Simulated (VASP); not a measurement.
# Li8BrCl7 (P1) in VASP: single point with HSE06

Aim: the single point of Li8BrCl7 with HSE06.

All numbers are computed with VASP 6.6.1; they aren't measurements. Logs are shortened: lines on timing, memory, paths and dates and some standing lists are left out, and cuts for length are marked.

### 1 The cell of the first run

The typed cell holds 64 atoms: a = 10.224 Å, b = 10.224 Å, c = 10.224 Å, α = 90.00°, β = 90.00°, γ = 90.00°.

### 2 Single point, HSE06

POSCAR reads:

```
Li8BrCl7
1.0
   10.2243210000      0.0000000000      0.0000000000
    0.0000000000     10.2243210000      0.0000000000
    0.0000000000      0.0000000000     10.2243210000
Cl Br Li
28 4 32
Direct
    0.2481010000      0.0014920000      0.0029580000
    0.2468450000      0.0002020000      0.4972680000
    0.2490490000      0.4989340000      0.0016040000
    0.2480170000      0.5002120000      0.4985460000
    0.7525630000      0.9989170000      0.4986580000
    0.7501040000      0.5001740000      0.0005610000
    0.7510930000      0.5013420000      0.4996990000
    0.0006770000      0.2516420000      0.0007500000
    0.9995240000      0.2504880000      0.4997000000
    0.9995390000      0.7484940000      0.0017230000
    0.9985940000      0.7496100000      0.4984980000
    0.4982350000      0.2532240000      0.0015700000
    0.4995670000      0.7473010000      0.0028840000
    0.5009570000      0.7487800000      0.4972390000
    0.0008080000      0.0000770000      0.2515180000
    0.9995240000      0.0015310000      0.7486620000
    0.9995210000      0.5001290000      0.2502690000
    0.9983890000      0.4988690000      0.7501130000
    0.4980730000      0.9986690000      0.2500000000
    0.4994510000      0.5012610000      0.2489160000
    0.5010950000      0.5003710000      0.7516780000
    0.2481760000      0.2505990000      0.2489540000
    0.2466070000      0.2517430000      0.7514250000
    0.2491010000      0.7496370000      0.2500340000
    0.7511630000      0.2517170000      0.2501200000
    0.7526070000      0.2531700000      0.7500660000
    0.7497720000      0.7485520000      0.2512220000
    0.7511730000      0.7473210000      0.7487510000
    0.7506330000      0.0002260000      0.0011030000
    0.4995260000      0.2513090000      0.4991970000
    0.4996190000      0.0004440000      0.7500620000
    0.2486530000      0.7493190000      0.7501490000
    0.0064190000      0.9994410000      0.0021770000
    0.0011480000      0.9982810000      0.4985520000
    0.0008500000      0.5001130000      0.0006930000
    0.9997470000      0.5012960000      0.4997450000
    0.4917680000      0.9979400000      0.0074320000
    0.4980040000      0.9925800000      0.4924440000
    0.4979810000      0.5013920000      0.0019870000
    0.4993770000      0.5070360000      0.4979110000
    0.2476160000      0.2519510000      0.0021710000
    0.2419890000      0.2507830000      0.4981310000
    0.2488000000      0.7478190000      0.0075020000
    0.2482230000      0.7497760000      0.4927460000
    0.7512390000      0.2576190000      0.0006500000
    0.7569880000      0.2521980000      0.4995180000
    0.7498410000      0.7428250000      0.0018280000
    0.7519100000      0.7484920000      0.4981330000
    0.2477920000      0.0018680000      0.2515180000
    0.2420240000      0.0081690000      0.7483440000
    0.2485740000      0.4988720000      0.2503650000
    0.2478900000      0.4935090000      0.7496600000
    0.7515040000      0.0003720000      0.2569050000
    0.7570080000      0.0022990000      0.7423410000
    0.7499580000      0.4998440000      0.2514520000
    0.7513140000      0.4989820000      0.7482190000
    0.9994690000      0.2504170000      0.2489500000
    0.9984150000      0.2516090000      0.7522140000
    0.9979320000      0.7494480000      0.2498220000
    0.9930200000      0.7476860000      0.7499850000
    0.5000140000      0.2518850000      0.2433960000
    0.5017780000      0.2579120000      0.7577810000
    0.5009290000      0.7481290000      0.2487510000
    0.5075510000      0.7430080000      0.7518330000
```

INCAR.step1 reads:

```
PREC     = Accurate       # precision mode
ENCUT    = 520            # plane-wave cutoff, eV
EDIFF    = 1E-5           # SCF threshold, eV
ISMEAR   = -1             # smearing method
SIGMA    = 0.05           # smearing width, eV
LREAL    = Auto         
LASPH    = T              # aspherical terms in the spheres
NELM     = 100            # most SCF steps
ALGO     = Normal         # electronic algorithm
ISIF     = 2              # what is computed and relaxed
LWAVE    = T              # write WAVECAR
NBANDS   = 198            # bands
GGA      = PE             # functional
LUSENCCL = F
```

INCAR.step2 reads:

```
PREC     = Accurate       # precision mode
ENCUT    = 520            # plane-wave cutoff, eV
EDIFF    = 1E-6           # SCF threshold, eV
ISMEAR   = -1             # smearing method
SIGMA    = 0.05           # smearing width, eV
LREAL    = Auto         
LASPH    = T              # aspherical terms in the spheres
NELM     = 100            # most SCF steps
ALGO     = Normal         # electronic algorithm
ISIF     = 2              # what is computed and relaxed
LWAVE    = F              # write WAVECAR
LCHARG   = T              # write CHGCAR
GGA      = PE             # functional
LHFCALC  = T              # exact exchange
HFSCREEN = 0.2079         # screening, 1/A
PRECFOCK = Fast         
LELF     = T              # ELF
LVHAR    = T            
NBANDS   = 198            # bands
ISTART   = 1            
LUSENCCL = F
```

KPOINTS reads:

```
Automatic mesh
0
Gamma
  1 1 1
```

Potentials or basis: VASP PAW PBE potentials, release 64 (Cl, Br, Li_sv).

Run with:

```sh
> cat potpaw_PBE.64/Cl/POTCAR potpaw_PBE.64/Br/POTCAR potpaw_PBE.64/Li_sv/POTCAR > POTCAR
> cp INCAR.step1 INCAR
> mpirun -np 1 vasp_gam > vasp.out
> cp INCAR.step2 INCAR
> mpirun -np 1 vasp_gam > vasp.out
```

OUTCAR:

```text
PREC = Accurate
   ENCUT = 520
   EDIFF = 1E-6
   ISMEAR = -1
   LREAL = Auto
   LASPH = T
   NELM = 100
   ISIF = 2
   GGA = PE
   LHFCALC = T
   HFSCREEN = 0.2079
   PRECFOCK = Fast
   ISTART = 1

 ion  position               nearest neighbor table
   1  0.248  0.001  0.003-  33 2.47  37 2.49  49 2.54  41 2.56  43 2.59  50 2.60
   2  0.247  0.000  0.497-  34 2.51  49 2.51  44 2.56  42 2.56  50 2.57  38 2.57
   3  0.249  0.499  0.002-  41 2.53  35 2.54  51 2.54  39 2.55  43 2.55  52 2.58
   4  0.248  0.500  0.499-  51 2.54  36 2.54  42 2.55  44 2.55  52 2.57  40 2.57
   5  0.753  0.999  0.499-  53 2.47  54 2.49  34 2.54  48 2.56  46 2.59  38 2.60
   6  0.750  0.500  0.001-  45 2.48  47 2.48  35 2.56  55 2.57  39 2.58  56 2.58
[... 56 lines left out ...]
  63  0.501  0.748  0.249-  13 2.51  20 2.52  14 2.54  27 2.54  19 2.56  24 2.57
  64  0.508  0.743  0.752-  21 2.48  28 2.49  13 2.57  14 2.60  31 2.63  32 2.65

  LATTYP: Found a simple cubic cell.
 ALAT       =    10.2243210000

  Lattice vectors:

 A1 = (  10.2243210000,   0.0000000000,   0.0000000000)
 A2 = (   0.0000000000,  10.2243210000,   0.0000000000)
 A3 = (   0.0000000000,   0.0000000000,  10.2243210000)

Analysis of symmetry for initial positions (statically):
=====================================================================
 Subroutine PRICEL returns:
 Original cell was already a primitive cell.

 Routine SETGRP: Setting up the symmetry group for a
 simple cubic supercell.

 Subroutine GETGRP returns: Found  1 space group operations
 (whereof  1 operations were pure point group operations)
 out of a pool of 48 trial point group operations.

The static configuration has the point symmetry C_1 .

Analysis of symmetry for dynamics (positions and initial velocities):
=====================================================================
 Subroutine PRICEL returns:
 Original cell was already a primitive cell.

 Routine SETGRP: Setting up the symmetry group for a
 simple cubic supercell.

 Subroutine GETGRP returns: Found  1 space group operations
 (whereof  1 operations were pure point group operations)
 out of a pool of 48 trial point group operations.

The dynamic configuration has the point symmetry C_1 .

 Subroutine INISYM returns: Found  1 space group operations
 (whereof  1 operations are pure point group operations),
 and found     1 'primitive' translations

----------------------------------------------------------------------------------------

                                     Primitive cell

  volume of cell :    1068.8172

  direct lattice vectors                    reciprocal lattice vectors
    10.224321000  0.000000000  0.000000000     0.097806006  0.000000000  0.000000000
     0.000000000 10.224321000  0.000000000     0.000000000  0.097806006  0.000000000
     0.000000000  0.000000000 10.224321000     0.000000000  0.000000000  0.097806006

  length of vectors
    10.224321000 10.224321000 10.224321000     0.097806006  0.097806006  0.097806006

  position of ions in fractional coordinates (direct lattice)
     0.248101000  0.001492000  0.002958000
     0.246845000  0.000202000  0.497268000
     0.249049000  0.498934000  0.001604000
     0.248017000  0.500212000  0.498546000
     0.752563000  0.998917000  0.498658000
     0.750104000  0.500174000  0.000561000
[... 56 lines left out ...]
     0.500929000  0.748129000  0.248751000
     0.507551000  0.743008000  0.751833000

  ion indices of the primitive-cell ions
   primitive index   ion index
                 1           1
                 2           2
                 3           3
                 4           4
                 5           5
                 6           6
[... 56 lines left out ...]
                63          63
                64          64

----------------------------------------------------------------------------------------

 KPOINTS: Automatic mesh

Automatic generation of k-mesh.
 Grid dimensions read from file:
 generate k-points for:    1    1    1

 Generating k-lattice:

  Cartesian coordinates                     Fractional coordinates (reciprocal lattice)
     0.097806006  0.000000000  0.000000000     1.000000000  0.000000000  0.000000000
     0.000000000  0.097806006  0.000000000     0.000000000  1.000000000  0.000000000
     0.000000000  0.000000000  0.097806006     0.000000000  0.000000000  1.000000000

  Length of vectors
     0.097806006  0.097806006  0.097806006

  Shift w.r.t. Gamma in fractional coordinates (k-lattice)
     0.000000000  0.000000000  0.000000000

 Subroutine IBZKPT returns following result:
 ===========================================

 Found      1 irreducible k-points:

 Following reciprocal coordinates:
            Coordinates               Weight
  0.000000  0.000000  0.000000      1.000000
   k-points           NKPTS =      1   k-points in BZ     NKDIM =      1   number of bands    NBANDS=    198
   number of dos      NEDOS =    301   number of ions     NIONS =     64
   total plane-waves  NPLWV = 512000
   dimension x,y,z NGX =    80 NGY =   80 NGZ =   80
   dimension x,y,z NGXF=   160 NGYF=  160 NGZF=  160
   ions per type =              28   4  32
   NGX,Y,Z   is equivalent  to a cutoff of  13.01, 13.01, 13.01 a.u.
   NGXF,Y,Z  is equivalent  to a cutoff of  26.02, 26.02, 26.02 a.u.
 SYSTEM =  unknown system
   PREC   = accura    normal or accurate (medium, high low for compatibility)
   ISTART =      1    job   : 0-new  1-cont  2-samecut
   ICHARG =      0    charge: 1-file 2-atom 10-const
   ISPIN  =      1    spin polarized calculation?
   LNONCOLLINEAR =      F non collinear calculations
   LSORBIT =      F    spin-orbit coupling
   LASPH  =      T    aspherical Exc in radial PAW
   ENCUT  =  520.0 eV  38.22 Ry    6.18 a.u.  19.01 19.01 19.01*2*pi/ulx,y,z
   NELM   =    100;   NELMIN=  2; NELMDL=  0     # of ELM steps
   EDIFF  = 0.1E-05   stopping-criterion for ELM
   LREAL  =      T    real-space projection
   EDIFFG = 0.1E-04   stopping-criterion for IOM
   NSW    =      0    number of steps for IOM
   IBRION =     -1    ionic relax: 0-MD 1-quasi-New 2-CG
   NFREE  =      0    steps in history (QN), initial steepest desc. (CG)
   ISIF   =      2    stress and relaxation
   ISYM   =      3    0-nonsym 1-usesym 2-fastsym
   POTIM  = 0.5000    time-step for ionic-motion
   TEBEG  =    0.0;   TEEND  =   0.0 temperature during run
   PSTRESS=    0.0 pullay stress
   NELECT =     320.0000    total number of electrons
   NUPDOWN=      -1.0000    fix difference up-down
   EMIN   =  10.00;   EMAX   =-10.00  energy-range for DOS
   EFERMI =   0.00;   METHOD = LEGACY
   ISMEAR =    -1;   SIGMA  =   0.05  broadening in eV -4-tet -1-fermi 0-gaus
   EFERMI_NEDOS =   21; number of points for ismear=-14 and -15
   IALGO  =     38    algorithm
   IMIX   =      1    mixing-type and parameters
     AMIX     =   0.40;   BMIX     =  1.00
     AMIX_MAG =   1.60;   BMIX_MAG =  1.00
  volume/ion in A,a.u.               =      16.70       112.70
  Fermi-wavevector in a.u.,A,eV,Ry     =   1.095192  2.069613 16.319453  1.199446
  Thomas-Fermi vector in A             =   2.231511
   LORBIT       =      0    0 simple, 1 ext, 2 COOP (PROOUT), +10 PAW based schemes
   GGA     = PE    functional components
   LHFCALC =     T    Hartree Fock is set to
   PRECFOCK=fast      Normal, Fast or Accurate (Low or Medium for compatibility)
   ENCUT4O =  -1.0   cutoff for four orbital integrals eV
   NKREDX  =     1    reduce k-point grid by
   NKREDY  =     1    reduce k-point grid by
   NKREDZ  =     1    reduce k-point grid by
   AEXX    =    0.2500 exact exchange contribution
   HFSCREEN=    0.2079 screening length (either q_TF or 0.3 A-1)
   HFSCREENC=   0.2079 screening length for correlation (either q_TF or 0.3 A-1)
   ENCUTFOCK=  -1.0 apply spherical cutoff to Coloumb kernel
   IVDW    =     0    specifies the selected vdW correction
   LEPSILON=     F    determine dielectric tensor
   LRPA    =     F    only Hartree local field effects (RPA)
 non-spin polarized calculation
  energy-cutoff  :      520.00
  volume of cell :     1068.82
 maximum number of plane-waves:     14336
 NGX is ok and might be reduce to    80

 number of electron     320.0000065 magnetization

 Free energy of the ion-electron system (eV)
  ---------------------------------------------------
  ext. energy  EPLUGINS =         0.00000000
  ---------------------------------------------------
  free energy    TOTEN  =      -266.75685501 eV

  energy without entropy =     -266.75685501  energy(sigma->0) =     -266.75685501

 E-fermi :   1.5946     XC(G=0):  -7.3558

 val. band max:        0.2186972872   @ k =   0.0000   0.0000   0.0000
 cond. band min:       7.6168393986   @ k =   0.0000   0.0000   0.0000
 fundamental gap:      7.3981421114
 Fermi energy:         1.5945855519

 k-point     1 :       0.0000    0.0000    0.0000
  band No.  band energies     occupation
      1     -46.4888      2.00000
      2     -46.4878      2.00000
      3     -46.4878      2.00000
      4     -46.4870      2.00000
      5     -46.4865      2.00000
      6     -46.4856      2.00000
[... 164 lines left out ...]
    171       9.2688      0.00000
    172       9.3279      0.00000
 [bands above 172 left out]

------------------------ aborting loop because EDIFF is reached ----------------------------------------

  FORCE on cell =-STRESS in cart. coord.  units (eV):
  Direction    XX          YY          ZZ          XY          YZ          ZX
  --------------------------------------------------------------------------------------
  -------------------------------------------------------------------------------------
  Total        8.4147703      8.4242744      8.4232817      0.0258128     -0.0288121      0.0220706
  in kB       12.6139011     12.6281478     12.6266599      0.0386939     -0.0431899      0.0330842
  external PRESSURE =      12.6229029 kB  Pullay stress =       0.0000000 kB

 VOLUME and BASIS-vectors are now :
 -----------------------------------------------------------------------------
  energy-cutoff  :      520.00
  volume of cell :     1068.82
      direct lattice vectors                 reciprocal lattice vectors
    10.224321000  0.000000000  0.000000000     0.097806006  0.000000000  0.000000000
     0.000000000 10.224321000  0.000000000     0.000000000  0.097806006  0.000000000
     0.000000000  0.000000000 10.224321000     0.000000000  0.000000000  0.097806006

 POSITION                                       TOTAL-FORCE (eV/Angst)
 -----------------------------------------------------------------------------------
      2.53666      0.01525      0.03024        -0.007745      0.003047      0.011964
      2.52382      0.00207      5.08423        -0.008897     -0.000848     -0.007775
      2.54636      5.10126      0.01640        -0.002780     -0.000186      0.008112
      2.53581      5.11433      5.09729        -0.007537      0.000085     -0.004948
      7.69445     10.21325      5.09844         0.006398     -0.004956     -0.007140
      7.66930      5.11394      0.00574        -0.002814     -0.000425      0.000839
[... 56 lines left out ...]
      5.12166      7.64911      2.54331        -0.001479      0.013343      0.004472
      5.18936      7.59675      7.68698        -0.029965      0.028711     -0.006628
 -----------------------------------------------------------------------------------
    total drift:                                0.069468     -0.002362     -0.016755

  FREE ENERGIE OF THE ION-ELECTRON SYSTEM (eV)
  ---------------------------------------------------
  free  energy   TOTEN  =      -266.7568550078 eV

  energy  without entropy=     -266.7568550078  energy(sigma->0) =     -266.75685501
```

Wall time 7.5 min (1 × NVIDIA H100 80GB with 1 thread of AMD EPYC 7R13 (Zen 3), shared host); peak memory 1.7 GiB.

What came out:

```yaml
Free_energy: -266.7569 eV
Largest_force: 0.043 eV/Å
Band_gap_on_the_k_mesh: 7.40 eV
```

Forces on the atoms (eV/Å):
```
Cl  -0.008  0.003  0.012
Cl  -0.009 -0.001 -0.008
Cl  -0.003  0.000  0.008
Cl  -0.008  0.000 -0.005
Cl   0.006 -0.005 -0.007
Cl  -0.003  0.000  0.001
Cl   0.005  0.004 -0.004
Cl   0.002  0.005  0.000
Cl   0.003  0.002 -0.001
Cl  -0.001 -0.006  0.007
Cl  -0.006  0.000 -0.004
Cl  -0.001  0.006  0.006
Cl  -0.001 -0.008  0.009
Cl   0.001 -0.006 -0.011
Cl  -0.001 -0.001 -0.003
Cl   0.001  0.003 -0.001
Cl   0.000 -0.002 -0.003
Cl  -0.002  0.002 -0.001
Cl  -0.002  0.000  0.003
Cl   0.001  0.004  0.000
Cl   0.000 -0.002 -0.001
Cl  -0.013  0.001  0.000
Cl  -0.010  0.005  0.004
Cl   0.000  0.001  0.002
Cl   0.003  0.006  0.002
Cl   0.003  0.005  0.002
Cl   0.005 -0.005  0.004
Cl   0.003 -0.009 -0.004
Br   0.002 -0.003  0.006
Br   0.005 -0.001 -0.005
Br  -0.003 -0.002  0.001
Br  -0.002 -0.006 -0.003
Li  -0.029  0.005 -0.015
Li  -0.006  0.010  0.008
Li  -0.003  0.003 -0.006
Li   0.005 -0.005  0.001
Li   0.023  0.013 -0.029
Li   0.006  0.026  0.032
Li   0.007 -0.005 -0.014
Li   0.002 -0.027  0.017
Li   0.018 -0.014 -0.019
Li   0.030 -0.008  0.013
Li   0.011  0.016 -0.031
Li   0.005  0.001  0.031
Li  -0.005 -0.030 -0.005
Li  -0.033 -0.013  0.006
Li   0.003  0.031 -0.009
Li  -0.018  0.008  0.013
Li   0.013 -0.010 -0.007
Li   0.029 -0.026  0.008
Li   0.014  0.002 -0.001
Li   0.011  0.026  0.003
Li  -0.009  0.000 -0.027
Li  -0.031 -0.013  0.028
Li   0.001  0.001 -0.007
Li  -0.008  0.003  0.011
Li   0.001 -0.002  0.003
Li   0.005 -0.007 -0.014
Li   0.011  0.004  0.000
Li   0.023  0.019  0.007
Li   0.000 -0.011  0.025
Li  -0.012 -0.029 -0.023
Li  -0.001  0.013  0.004
Li  -0.030  0.029 -0.007
```

Caveat: the k points lie up to 0.61 Å⁻¹ apart; the cutoff is under 1.25 times the usual one of these potentials, so pressure, stress and relaxed cells hold a basis-set (Pulay) error; the PAW data sets were made with another functional, which shifts forces and pressure a little.
